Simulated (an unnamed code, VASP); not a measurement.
## One calculation of Sc5Al, two programs

```
CELL_PARAMETERS angstrom
3.25181 0.00000 0.00000
0.00000 3.25181 0.00000
0.00000 0.00000 13.04653
ATOMIC_POSITIONS crystal
Sc 0.00000 0.00000 0.64340
Sc 0.50000 0.50000 0.82238
Sc 0.00000 0.00000 0.00000
Sc 0.50000 0.50000 0.17762
Sc 0.00000 0.00000 0.35660
Al 0.50000 0.50000 0.50000
```

Alike in both runs: functional PBE; k mesh 12 × 12 × 4; occupations gaussian, width 0.1 eV; no spin polarisation.

The unnamed code relaxed the structure, and its values are those at the end. VASP's run is a single point on that final structure, the one shown.

|  | VASP | unnamed code |
| --- | --- | --- |
| version | VASP 6.6.1 | unnamed code |
| potentials or method | VASP PAW PBE potentials, release 64 (Sc_sv, Al) | scalar-relativistic, plane waves, PAW |
| plane-wave cutoff (eV) | 520 | 420 |
| valence electrons in the cell | 58 | 58 |

The unnamed code gave:

- gap on the k mesh at the Fermi level (eV): none
- pressure (GPa): 0.0

Estimate VASP's values.

gap on the k mesh at the Fermi level (eV): none; pressure (GPa): 0.1.

A gap of «none» marks a metal or a gap that the smearing closes.

Time and hardware:

- unnamed code: 13 s of wall time on 4 threads of an Arm Neoverse V2, started by `dft run input.yaml --threads 4 --pin off --max-ram 8192MiB --backend cpu --events-out ev --progress --plain --runs-dir out`.

Each run was timed once on a shared host, so it is rough. The unnamed code's time covers its whole relaxation, of 2 steps. The unnamed code was a development build. These times show the scale of the cost.
